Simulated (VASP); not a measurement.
# HfN (P6_3/mmc) in VASP: single point with LDA

Aim: the single point of HfN with LDA.

Everything below comes from runs of VASP 6.6.1. Logs are shortened: lines on timing, memory, paths and dates and some standing lists are left out, and cuts for length are marked.

## (1) The cell of the first run

Symmetry: P6_3/mmc, No. 194, hexagonal system. The conventional cell has a = 3.089 Å, b = 3.089 Å, c = 5.607 Å, α = 90.00°, β = 90.00°, γ = 120.00°. Hf (site symmetry -3m) has 6 N at 2.27 Å and 8 Hf at 2.80 to 3.09 Å within 3.1 Å. N (site symmetry -6m2) has 6 Hf at 2.27 Å and 6 N at 3.09 Å within 3.1 Å.

## (2) Single point, LDA

INCAR reads:

```
PREC = Accurate ; ENCUT = 600
EDIFF = 1E-6 ; ISMEAR = -1
SIGMA = 0.1 ; LREAL = F
LASPH = T ; NELM = 120
ALGO = Normal ; ISIF = 2
LWAVE = F ; LCHARG = T
GGA = CA ; LELF = T
LVHAR = T ; NBANDS = 23
GGA_COMPAT = F
```

KPOINTS reads:

```
regular mesh
0
Gamma
  8 8 5
```

POSCAR reads:

```
HfN
1.0
    3.0889564683      0.0000000000      0.0000000000
   -1.5444782341      2.6751147727      0.0000000000
    0.0000000000      0.0000000000      5.6067018256
Hf N
2 2
Direct
    0.0000000000      0.0000000000      0.0000000000
    0.0000000000      0.0000000000      0.5000000000
    0.3333333333      0.6666666667      0.2500000000
    0.6666666667      0.3333333333      0.7500000000
```

Potentials or basis: VASP PAW LDA potentials, release 64 (Hf_pv, N).

Run with:

```bash
$ cat potpaw_LDA.64/Hf_pv/POTCAR potpaw_LDA.64/N/POTCAR > POTCAR
$ mpirun -np 1 vasp_std > vasp.out
```

OUTCAR:

```text
PREC = Accurate
   ENCUT = 600
   EDIFF = 1E-6
   ISMEAR = -1
   LREAL = F
   LASPH = T
   NELM = 120
   ISIF = 2
   GGA = CA

 ion  position               nearest neighbor table
   1  0.000  0.000  0.000-   3 2.27   4 2.27   3 2.27   4 2.27   4 2.27   3 2.27   2 2.80   2 2.80

   2  0.000  0.000  0.500-   3 2.27   4 2.27   3 2.27   4 2.27   4 2.27   3 2.27   1 2.80   1 2.80

   3  0.333  0.667  0.250-   1 2.27   2 2.27   1 2.27   2 2.27   1 2.27   2 2.27
   4  0.667  0.333  0.750-   1 2.27   2 2.27   1 2.27   2 2.27   1 2.27   2 2.27

  LATTYP: Found a hexagonal cell.
 ALAT       =     3.0889564683
 C/A-ratio  =     1.8150795853

  Lattice vectors:

 A1 = (   3.0889564683,   0.0000000000,   0.0000000000)
 A2 = (  -1.5444782341,   2.6751147727,   0.0000000000)
 A3 = (   0.0000000000,   0.0000000000,   5.6067018256)

Analysis of symmetry for initial positions (statically):
=====================================================================
 Subroutine PRICEL returns:
 Original cell was already a primitive cell.

 Routine SETGRP: Setting up the symmetry group for a
 hexagonal supercell.

 Subroutine GETGRP returns: Found 24 space group operations
 (whereof 12 operations were pure point group operations)
 out of a pool of 24 trial point group operations.

The static configuration has the point symmetry D_3d.
 The point group associated with its full space group is D_6h.

Analysis of symmetry for dynamics (positions and initial velocities):
=====================================================================
 Subroutine PRICEL returns:
 Original cell was already a primitive cell.

 Routine SETGRP: Setting up the symmetry group for a
 hexagonal supercell.

 Subroutine GETGRP returns: Found 24 space group operations
 (whereof 12 operations were pure point group operations)
 out of a pool of 24 trial point group operations.

The dynamic configuration has the point symmetry D_3d.
 The point group associated with its full space group is D_6h.

 Subroutine INISYM returns: Found 24 space group operations
 (whereof 12 operations are pure point group operations),
 and found     1 'primitive' translations

----------------------------------------------------------------------------------------

                                     Primitive cell

  volume of cell :      46.3299

  direct lattice vectors                    reciprocal lattice vectors
     3.088956468  0.000000000  0.000000000     0.323733924  0.186907868  0.000000000
    -1.544478234  2.675114773  0.000000000     0.000000000  0.373815737  0.000000000
     0.000000000  0.000000000  5.606701826     0.000000000  0.000000000  0.178357978

  length of vectors
     3.088956468  3.088956468  5.606701826     0.373815737  0.373815737  0.178357978

  position of ions in fractional coordinates (direct lattice)
     0.000000000  0.000000000  0.000000000
     0.000000000  0.000000000  0.500000000
     0.333333333  0.666666667  0.250000000
     0.666666667  0.333333333  0.750000000

  ion indices of the primitive-cell ions
   primitive index   ion index
                 1           1
                 2           2
                 3           3
                 4           4

----------------------------------------------------------------------------------------

 KPOINTS: regular mesh

Automatic generation of k-mesh.
 Grid dimensions read from file:
 generate k-points for:    8    8    5

 Generating k-lattice:

  Cartesian coordinates                     Fractional coordinates (reciprocal lattice)
     0.040466741  0.023363484  0.000000000     0.125000000  0.000000000  0.000000000
     0.000000000  0.046726967  0.000000000     0.000000000  0.125000000  0.000000000
     0.000000000  0.000000000  0.035671596     0.000000000  0.000000000  0.200000000

  Length of vectors
     0.046726967  0.046726967  0.035671596

  Shift w.r.t. Gamma in fractional coordinates (k-lattice)
     0.000000000  0.000000000  0.000000000

 Subroutine IBZKPT returns following result:
 ===========================================

 Found     30 irreducible k-points:

 Following reciprocal coordinates:
            Coordinates               Weight
  0.000000  0.000000  0.000000      1.000000
  0.125000  0.000000  0.000000      6.000000
  0.250000  0.000000  0.000000      6.000000
  0.375000 -0.000000  0.000000      6.000000
  0.500000  0.000000  0.000000      3.000000
  0.125000  0.125000  0.000000      6.000000
[... 16 lines left out ...]
  0.250000  0.000000  0.400000     12.000000
  0.375000 -0.000000  0.400000     12.000000
 [... further k-points ...]
   k-points           NKPTS =     30   k-points in BZ     NKDIM =     30   number of bands    NBANDS=     23
   number of dos      NEDOS =    301   number of ions     NIONS =      4
   total plane-waves  NPLWV =  37632
   dimension x,y,z NGX =    28 NGY =   28 NGZ =   48
   dimension x,y,z NGXF=    56 NGYF=   56 NGZF=   96
   ions per type =               2   2
   NGX,Y,Z   is equivalent  to a cutoff of  15.07, 15.07, 14.23 a.u.
   NGXF,Y,Z  is equivalent  to a cutoff of  30.14, 30.14, 28.47 a.u.
 SYSTEM =  unknown system
   PREC   = accura    normal or accurate (medium, high low for compatibility)
   ISTART =      0    job   : 0-new  1-cont  2-samecut
   ICHARG =      2    charge: 1-file 2-atom 10-const
   ISPIN  =      1    spin polarized calculation?
   LNONCOLLINEAR =      F non collinear calculations
   LSORBIT =      F    spin-orbit coupling
   LASPH  =      T    aspherical Exc in radial PAW
   ENCUT  =  600.0 eV  44.10 Ry    6.64 a.u.   6.17  6.17 11.20*2*pi/ulx,y,z
   NELM   =    120;   NELMIN=  2; NELMDL= -5     # of ELM steps
   EDIFF  = 0.1E-05   stopping-criterion for ELM
   LREAL  =      F    real-space projection
   EDIFFG = 0.1E-04   stopping-criterion for IOM
   NSW    =      0    number of steps for IOM
   IBRION =     -1    ionic relax: 0-MD 1-quasi-New 2-CG
   NFREE  =      0    steps in history (QN), initial steepest desc. (CG)
   ISIF   =      2    stress and relaxation
   ISYM   =      2    0-nonsym 1-usesym 2-fastsym
   POTIM  = 0.5000    time-step for ionic-motion
   TEBEG  =    0.0;   TEEND  =   0.0 temperature during run
   PSTRESS=    0.0 pullay stress
   NELECT =      30.0000    total number of electrons
   NUPDOWN=      -1.0000    fix difference up-down
   EMIN   =  10.00;   EMAX   =-10.00  energy-range for DOS
   EFERMI =   0.00;   METHOD = LEGACY
   ISMEAR =    -1;   SIGMA  =   0.10  broadening in eV -4-tet -1-fermi 0-gaus
   EFERMI_NEDOS =   21; number of points for ismear=-14 and -15
   IALGO  =     38    algorithm
   IMIX   =      4    mixing-type and parameters
     AMIX     =   0.40;   BMIX     =  1.00
     AMIX_MAG =   1.60;   BMIX_MAG =  1.00
  volume/ion in A,a.u.               =      11.58        78.16
  Fermi-wavevector in a.u.,A,eV,Ry     =   1.416320  2.676457 27.292771  2.005962
  Thomas-Fermi vector in A             =   2.537667
   LORBIT       =      0    0 simple, 1 ext, 2 COOP (PROOUT), +10 PAW based schemes
   GGA     = CA    functional components
   LHFCALC =     F    Hartree Fock is set to
   AEXX    =    0.0000 exact exchange contribution
   IVDW    =     0    specifies the selected vdW correction
   LEPSILON=     F    determine dielectric tensor
   LRPA    =     F    only Hartree local field effects (RPA)
 non-spin polarized calculation
  energy-cutoff  :      600.00
  volume of cell :       46.33
 maximum number of plane-waves:      1562
 NGX is ok and might be reduce to    28

 number of electron      30.0000000 magnetization

 Free energy of the ion-electron system (eV)
  ---------------------------------------------------
  ext. energy  EPLUGINS =         0.00000000
  ---------------------------------------------------
  free energy    TOTEN  =       -46.21880514 eV

  energy without entropy =      -46.16159008  energy(sigma->0) =      -46.19019761

 E-fermi :   7.7253     XC(G=0): -12.9129

 val. band max:        7.7234141654   @ k =   0.3750   0.1250   0.4000
 cond. band min:       7.7339053251   @ k =   0.5000   0.0000   0.0000
 fundamental gap:      0.0104911597
 Fermi energy:         7.7252775200

 k-point     1 :       0.0000    0.0000    0.0000
  band No.  band energies     occupation
      1     -24.0067      2.00000
      2     -22.8816      2.00000
      3     -22.8816      2.00000
      4     -22.7288      2.00000
      5     -22.7288      2.00000
      6     -22.4886      2.00000
[... 15 lines left out ...]
     22      13.1391      0.00000
     23      13.3925      0.00000

 k-point     2 :       0.1250    0.0000    0.0000
  band No.  band energies     occupation
      1     -23.9661      2.00000
      2     -23.0420      2.00000
      3     -22.9146      2.00000
      4     -22.8628      2.00000
      5     -22.7576      2.00000
      6     -22.4704      2.00000
[... 15 lines left out ...]
     22      13.2498      0.00000
     23      13.5378      0.00000

 k-point     3 :       0.2500    0.0000    0.0000
  band No.  band energies     occupation
      1     -23.8668      2.00000
      2     -23.4083      2.00000
      3     -23.1743      2.00000
      4     -22.9933      2.00000
      5     -22.8264      2.00000
      6     -22.4259      2.00000
[... 15 lines left out ...]
     22      12.9347      0.00000
     23      14.5698      0.00000

 k-point     4 :       0.3750   -0.0000    0.0000
  band No.  band energies     occupation
      1     -23.7865      2.00000
      2     -23.7282      2.00000
      3     -23.4706      2.00000
      4     -23.0707      2.00000
      5     -22.8942      2.00000
      6     -22.3810      2.00000
[... 15 lines left out ...]
     22      13.8178      0.00000
     23      15.2350      0.00000

 k-point     5 :       0.5000    0.0000    0.0000
  band No.  band energies     occupation
      1     -23.8930      2.00000
      2     -23.7139      2.00000
      3     -23.5893      2.00000
      4     -23.1023      2.00000
      5     -22.9221      2.00000
      6     -22.3623      2.00000
[... 434 lines left out ...]
 k-point    22 :       0.1250    0.0000    0.4000
  band No.  band energies     occupation
      1     -23.4913      2.00000
      2     -23.0504      2.00000
      3     -22.9599      2.00000
      4     -22.9229      2.00000
      5     -22.8610      2.00000
      6     -22.8125      2.00000
[... 15 lines left out ...]
     22      12.5663      0.00000
     23      13.0429      0.00000

 k-point    23 :       0.2500    0.0000    0.4000
  band No.  band energies     occupation
      1     -23.4210      2.00000
      2     -23.3345      2.00000
      3     -23.2415      2.00000
      4     -22.9534      2.00000
      5     -22.9364      2.00000
      6     -22.8848      2.00000
[... 15 lines left out ...]
     22      13.0353      0.00000
     23      13.7692      0.00000

 k-point    24 :       0.3750   -0.0000    0.4000
  band No.  band energies     occupation
      1     -23.6598      2.00000
      2     -23.5747      2.00000
      3     -23.3110      2.00000
      4     -23.0106      2.00000
      5     -22.9561      2.00000
      6     -22.8896      2.00000
[... 15 lines left out ...]
     22      13.9284      0.00000
     23      14.1334      0.00000

 [... further k-points ...]
[... 5 lines left out ...]
  --------------------------------------------------------------------------------------
  -------------------------------------------------------------------------------------
  Total       -0.2024894     -0.2024894     -0.5117230     -0.0000000      0.0000000      0.0000000
  in kB       -7.0024680     -7.0024680    -17.6963570     -0.0000000      0.0000000      0.0000000
  external PRESSURE =     -10.5670977 kB  Pullay stress =       0.0000000 kB

 VOLUME and BASIS-vectors are now :
 -----------------------------------------------------------------------------
  energy-cutoff  :      600.00
  volume of cell :       46.33
      direct lattice vectors                 reciprocal lattice vectors
     3.088956468  0.000000000  0.000000000     0.323733924  0.186907868  0.000000000
    -1.544478234  2.675114773  0.000000000     0.000000000  0.373815737  0.000000000
     0.000000000  0.000000000  5.606701826     0.000000000  0.000000000  0.178357978

 POSITION                                       TOTAL-FORCE (eV/Angst)
 -----------------------------------------------------------------------------------
      0.00000      0.00000      0.00000         0.000000      0.000000      0.000000
      0.00000      0.00000      2.80335         0.000000      0.000000      0.000000
     -0.00000      1.78341      1.40168        -0.000000      0.000000     -0.000000
      1.54448      0.89170      4.20503         0.000000     -0.000000      0.000000
 -----------------------------------------------------------------------------------
    total drift:                                0.000000     -0.000000      0.000000

  FREE ENERGIE OF THE ION-ELECTRON SYSTEM (eV)
  ---------------------------------------------------
  free  energy   TOTEN  =       -46.2188051410 eV

  energy  without entropy=      -46.1615900806  energy(sigma->0) =      -46.19019761
```

Run time: 24 s. Hardware: 1 thread of Intel Xeon (Emerald Rapids), shared host; peak memory 0.18 GiB.

Results:

```yaml
Free_energy: -46.2188 eV
Pressure: -1.1 GPa
Band_gap_on_the_k_mesh: zero (bands 15 and 16 overlap by 0.78 eV)
```

Stress tensor (GPa, compression positive):
```
-0.70  0.00  0.00
 0.00 -0.70  0.00
 0.00  0.00 -1.77
```

Caveat: spin-orbit coupling is left out, which moves the levels of the heavy elements.
